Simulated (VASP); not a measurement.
# Mn (Fm-3m) in VASP: notebook

Runs on Mn. Level: PBE. Tasks: single point.

Everything below comes from runs of VASP 6.6.1. Logs are shortened: lines on timing, memory, paths and dates and some standing lists are left out, and cuts for length are marked.

## 1. The cell of the first run

It takes space group Fm-3m (No. 225, cubic). The conventional cell has a = 3.432 Å, b = 3.432 Å, c = 3.432 Å, α = 90.00°, β = 90.00°, γ = 90.00°. Within 3.2 Å of Mn (site symmetry m-3m) lie 12 Mn at 2.43 Å.

## 2. Single point, PBE

File INCAR:

```
SYSTEM = Mn
PREC     = Accurate       ! precision mode
ENCUT    = 520            ! plane-wave cutoff, eV
EDIFF    = 1E-6           ! SCF threshold, eV
ISMEAR   = -1             ! smearing method
SIGMA    = 0.06122561905347299 ! smearing width, eV
LREAL    = .FALSE.        ! projectors in reciprocal space
LASPH    = .TRUE.         ! aspherical terms in the spheres
NELM     = 80             ! most SCF steps
ALGO     = Normal         ! electronic algorithm
ISIF     = 2              ! what is computed and relaxed
LWAVE    = .FALSE.        ! write WAVECAR
LCHARG   = .TRUE.         ! write CHGCAR
GGA      = PE             ! functional
LELF     = .TRUE.         ! ELF
LVHAR    = .TRUE.       
NBANDS   = 12             ! bands
```

File KPOINTS:

```
Automatic mesh
0
G
  18 18 18
  0 0 0
```

File POSCAR:

```
Mn
1.0
    0.0000000000      1.7161235827      1.7161235827
    1.7161235827      0.0000000000      1.7161235827
    1.7161235827      1.7161235827      0.0000000000
Mn
1
Direct
    0.0000000000      0.0000000000      0.0000000000
```

Potentials or basis: VASP PAW PBE potentials, release 64 (Mn_pv).

On the command line:

```
> cat potpaw_PBE.64/Mn_pv/POTCAR > POTCAR
> mpirun -np 1 vasp_std > vasp.out
```

OUTCAR:

```text
SYSTEM = Mn
   PREC = Accurate
   ENCUT = 520
   EDIFF = 1E-6
   ISMEAR = -1
   LREAL = .FALSE.
   LASPH = .TRUE.
   NELM = 80
   ISIF = 2
   GGA = PE

 ion  position               nearest neighbor table
   1  0.000  0.000  0.000-

  LATTYP: Found a face centered cubic cell.
 ALAT       =     3.4322471654

  Lattice vectors:

 A1 = (   0.0000000000,   1.7161235827,   1.7161235827)
 A2 = (   1.7161235827,   0.0000000000,   1.7161235827)
 A3 = (   1.7161235827,   1.7161235827,   0.0000000000)

Analysis of symmetry for initial positions (statically):
=====================================================================
 Subroutine PRICEL returns:
 Original cell was already a primitive cell.

 Routine SETGRP: Setting up the symmetry group for a
 face centered cubic supercell.

 Subroutine GETGRP returns: Found 48 space group operations
 (whereof 48 operations were pure point group operations)
 out of a pool of 48 trial point group operations.

The static configuration has the point symmetry O_h .

Analysis of symmetry for dynamics (positions and initial velocities):
=====================================================================
 Subroutine PRICEL returns:
 Original cell was already a primitive cell.

 Routine SETGRP: Setting up the symmetry group for a
 face centered cubic supercell.

 Subroutine GETGRP returns: Found 48 space group operations
 (whereof 48 operations were pure point group operations)
 out of a pool of 48 trial point group operations.

The dynamic configuration has the point symmetry O_h .

 Subroutine INISYM returns: Found 48 space group operations
 (whereof 48 operations are pure point group operations),
 and found     1 'primitive' translations

----------------------------------------------------------------------------------------

                                     Primitive cell

  volume of cell :      10.1082

  direct lattice vectors                    reciprocal lattice vectors
     0.000000000  1.716123583  1.716123583    -0.291354309  0.291354309  0.291354309
     1.716123583  0.000000000  1.716123583     0.291354309 -0.291354309  0.291354309
     1.716123583  1.716123583  0.000000000     0.291354309  0.291354309 -0.291354309

  length of vectors
     2.426965245  2.426965245  2.426965245     0.504640466  0.504640466  0.504640466

  position of ions in fractional coordinates (direct lattice)
     0.000000000  0.000000000  0.000000000

  ion indices of the primitive-cell ions
   primitive index   ion index
                 1           1

----------------------------------------------------------------------------------------

 KPOINTS: Automatic mesh

Automatic generation of k-mesh.
 Grid dimensions read from file:
 generate k-points for:   18   18   18

 Generating k-lattice:

  Cartesian coordinates                     Fractional coordinates (reciprocal lattice)
    -0.016186350  0.016186350  0.016186350     0.055555556  0.000000000  0.000000000
     0.016186350 -0.016186350  0.016186350     0.000000000  0.055555556  0.000000000
     0.016186350  0.016186350 -0.016186350     0.000000000  0.000000000  0.055555556

  Length of vectors
     0.028035581  0.028035581  0.028035581

  Shift w.r.t. Gamma in fractional coordinates (k-lattice)
     0.000000000  0.000000000  0.000000000

 Subroutine IBZKPT returns following result:
 ===========================================

 Found    195 irreducible k-points:

 Following reciprocal coordinates:
            Coordinates               Weight
  0.000000  0.000000  0.000000      1.000000
  0.055556  0.000000  0.000000      8.000000
  0.111111  0.000000  0.000000      8.000000
  0.166667  0.000000  0.000000      8.000000
  0.222222  0.000000  0.000000      8.000000
  0.277778  0.000000  0.000000      8.000000
[... 16 lines left out ...]
 -0.277778  0.055556  0.000000     24.000000
 -0.222222  0.055556  0.000000     24.000000
 [... further k-points ...]
   k-points           NKPTS =    195   k-points in BZ     NKDIM =    195   number of bands    NBANDS=     12
   number of dos      NEDOS =    301   number of ions     NIONS =      1
   total plane-waves  NPLWV =   5832
   dimension x,y,z NGX =    18 NGY =   18 NGZ =   18
   dimension x,y,z NGXF=    36 NGYF=   36 NGZF=   36
   ions per type =               1
   NGX,Y,Z   is equivalent  to a cutoff of  12.33, 12.33, 12.33 a.u.
   NGXF,Y,Z  is equivalent  to a cutoff of  24.66, 24.66, 24.66 a.u.
 SYSTEM =  Mn
   PREC   = accura    normal or accurate (medium, high low for compatibility)
   ISTART =      0    job   : 0-new  1-cont  2-samecut
   ICHARG =      2    charge: 1-file 2-atom 10-const
   ISPIN  =      1    spin polarized calculation?
   LNONCOLLINEAR =      F non collinear calculations
   LSORBIT =      F    spin-orbit coupling
   LASPH  =      T    aspherical Exc in radial PAW
   ENCUT  =  520.0 eV  38.22 Ry    6.18 a.u.   4.51  4.51  4.51*2*pi/ulx,y,z
   NELM   =     80;   NELMIN=  2; NELMDL= -5     # of ELM steps
   EDIFF  = 0.1E-05   stopping-criterion for ELM
   LREAL  =      F    real-space projection
[... 7 lines left out ...]
   TEBEG  =    0.0;   TEEND  =   0.0 temperature during run
   PSTRESS=    0.0 pullay stress
   NELECT =      13.0000    total number of electrons
   NUPDOWN=      -1.0000    fix difference up-down
   EMIN   =  10.00;   EMAX   =-10.00  energy-range for DOS
   EFERMI =   0.00;   METHOD = LEGACY
   ISMEAR =    -1;   SIGMA  =   0.06  broadening in eV -4-tet -1-fermi 0-gaus
   EFERMI_NEDOS =   21; number of points for ismear=-14 and -15
   IALGO  =     38    algorithm
   IMIX   =      4    mixing-type and parameters
     AMIX     =   0.40;   BMIX     =  1.00
     AMIX_MAG =   1.60;   BMIX_MAG =  1.00
  volume/ion in A,a.u.               =      10.11        68.21
  Fermi-wavevector in a.u.,A,eV,Ry     =   1.780317  3.364312 43.124065  3.169529
  Thomas-Fermi vector in A             =   2.845133
   LORBIT       =      0    0 simple, 1 ext, 2 COOP (PROOUT), +10 PAW based schemes
   GGA     = PE    functional components
   LHFCALC =     F    Hartree Fock is set to
   AEXX    =    0.0000 exact exchange contribution
   IVDW    =     0    specifies the selected vdW correction
   LEPSILON=     F    determine dielectric tensor
   LRPA    =     F    only Hartree local field effects (RPA)
 non-spin polarized calculation
  energy-cutoff  :      520.00
  volume of cell :       10.11
 maximum number of plane-waves:       290
 NGX is ok and might be reduce to    18
   NGX =  9   NGY =  9   NGZ =  9

 number of electron      13.0000014 magnetization

 Free energy of the ion-electron system (eV)
  ---------------------------------------------------
  ext. energy  EPLUGINS =         0.00000000
  ---------------------------------------------------
  free energy    TOTEN  =        -8.88798715 eV

  energy without entropy =       -8.87034245  energy(sigma->0) =       -8.87916480

 E-fermi :  11.4066     XC(G=0): -14.3953

 val. band max:       11.4050864780   @ k =  -0.1667   0.2222   0.0556
 cond. band min:      11.4067203045   @ k =   0.3333   0.2222   0.0556
 fundamental gap:      0.0016338264
 Fermi energy:        11.4066265059

 k-point     1 :       0.0000    0.0000    0.0000
  band No.  band energies     occupation
      1     -36.2043      2.00000
      2     -36.2043      2.00000
      3     -36.2043      2.00000
      4       2.8191      2.00000
      5      10.1474      2.00000
      6      10.1474      2.00000
      7      10.1474      2.00000
      8      11.9937      0.00014
      9      11.9937      0.00014
     10      33.2009      0.00000
     11      39.4355      0.00000
     12      39.4355      0.00000

 k-point     2 :       0.0556    0.0000    0.0000
  band No.  band energies     occupation
      1     -36.2332      2.00000
      2     -36.2079      2.00000
      3     -36.2079      2.00000
      4       2.9573      2.00000
      5      10.0857      2.00000
      6      10.1923      2.00000
      7      10.1923      2.00000
      8      11.9692      0.00020
      9      11.9692      0.00020
     10      33.2323      0.00000
     11      38.1556      0.00000
     12      39.4737      0.00000

 k-point     3 :       0.1111    0.0000    0.0000
  band No.  band energies     occupation
      1     -36.3162      2.00000
      2     -36.2184      2.00000
      3     -36.2184      2.00000
      4       3.3609      2.00000
      5       9.9202      2.00000
      6      10.3089      2.00000
      7      10.3089      2.00000
      8      11.9160      0.00049
      9      11.9160      0.00049
     10      33.1122      0.00000
     11      36.0441      0.00000
     12      39.5721      0.00000
[... 286 lines left out ...]
 k-point    23 :      -0.2778    0.0556    0.0000
  band No.  band energies     occupation
      1     -36.8060      2.00000
      2     -36.3124      2.00000
      3     -36.2724      2.00000
      4       5.9037      2.00000
      5       9.5532      2.00000
      6      10.3232      2.00000
      7      10.4292      2.00000
      8      12.1455      0.00001
      9      12.7451      0.00000
     10      26.7626      0.00000
     11      33.1957      0.00000
     12      38.0710      0.00000

 k-point    24 :      -0.2222    0.0556    0.0000
  band No.  band energies     occupation
      1     -36.6516      2.00000
      2     -36.2909      2.00000
      3     -36.2512      2.00000
      4       5.1567      2.00000
      5       9.4413      2.00000
      6      10.4486      2.00000
      7      10.5411      2.00000
      8      11.8223      0.00225
      9      12.3910      0.00000
     10      29.0954      0.00000
     11      33.7145      0.00000
     12      38.4605      0.00000

 [... further k-points ...]
[... 5 lines left out ...]
  --------------------------------------------------------------------------------------
  -------------------------------------------------------------------------------------
  Total        1.2271358      1.2271358      1.2271358      0.0000000      0.0000000     -0.0000000
  in kB      194.5035480    194.5035480    194.5035480      0.0000000      0.0000000     -0.0000000
  external PRESSURE =     194.5035480 kB  Pullay stress =       0.0000000 kB

 VOLUME and BASIS-vectors are now :
 -----------------------------------------------------------------------------
  energy-cutoff  :      520.00
  volume of cell :       10.11
      direct lattice vectors                 reciprocal lattice vectors
     0.000000000  1.716123583  1.716123583    -0.291354309  0.291354309  0.291354309
     1.716123583  0.000000000  1.716123583     0.291354309 -0.291354309  0.291354309
     1.716123583  1.716123583  0.000000000     0.291354309  0.291354309 -0.291354309

 POSITION                                       TOTAL-FORCE (eV/Angst)
 -----------------------------------------------------------------------------------
      0.00000      0.00000      0.00000         0.000000      0.000000     -0.000000
 -----------------------------------------------------------------------------------
    total drift:                                0.000000     -0.000000      0.000000

  FREE ENERGIE OF THE ION-ELECTRON SYSTEM (eV)
  ---------------------------------------------------
  free  energy   TOTEN  =        -8.8879871541 eV

  energy  without entropy=       -8.8703424504  energy(sigma->0) =       -8.87916480
```

Wall time 19 s (1 thread of Intel Xeon Platinum 8259CL at 2.50GHz (Skylake/Cascade Lake), shared host); peak memory 0.13 GiB.

Results:

```
Free energy : -8.8880 eV
Pressure    : 19.5 GPa
```

Caveat: the run has no spin polarisation. Spin polarisation is off, so any magnetic state and its effect on volume and gap are missing.

## 3. Single point, PBE

This run uses another cell than the first one, of 10.32 Å³/atom, 1.021 times its volume.

File INCAR:

```
ALGO     = Normal         # electronic algorithm
EDIFF    = 1E-7           # SCF threshold, eV
ENCUT    = 520            # plane-wave cutoff, eV
GGA      = PE             # functional
ISIF     = 2              # what is computed and relaxed
ISMEAR   = -1             # smearing method
LASPH    = True           # aspherical terms in the spheres
LCHARG   = False          # write CHGCAR
LREAL    = False          # projectors in reciprocal space
LWAVE    = False          # write WAVECAR
NBANDS   = 12             # bands
NELM     = 60             # most SCF steps
PREC     = Accurate       # precision mode
SIGMA    = 0.06122561905347299 # smearing width, eV
```

File KPOINTS:

```
k-points
0
Gamma
  18 18 18
```

File POSCAR:

```
Mn
1.0
    0.0000000000      1.7282093582      1.7282093582
    1.7282093582      0.0000000000      1.7282093582
    1.7282093582      1.7282093582      0.0000000000
Mn
1
Direct
    0.0000000000      0.0000000000      0.0000000000
```

Potentials or basis: VASP PAW PBE potentials, release 64 (Mn_pv).

On the command line:

```
> cat potpaw_PBE.64/Mn_pv/POTCAR > POTCAR
> mpirun -np 1 vasp_std > vasp.out
```

Run time: 21 s. Hardware: 1 thread of Intel Xeon Platinum 8259CL at 2.50GHz (Skylake/Cascade Lake), shared host; peak memory 0.13 GiB.

Results (log left out):

| Quantity | Value |
| --- | --- |
| Free energy | -8.9092 eV |
| Pressure | 12.1 GPa |

Levels at points of the mesh, in eV from the Fermi level:
```tsv
k point	band 4	band 5	band 6	band 7	band 8	band 9	band 10	band 11
(0.00, 0.00, 0.00)	-8.49	-1.22	-1.22	-1.22	0.57	0.57	21.66	27.74
(0.50, 0.00, 0.00)	-4.75	-1.35	-1.35	0.54	1.81	1.81	9.50	20.47
(0.50, 0.50, 0.00)	-4.99	-4.15	1.77	2.14	2.14	3.69	12.77	16.35
```

Caveat: the run has no spin polarisation.
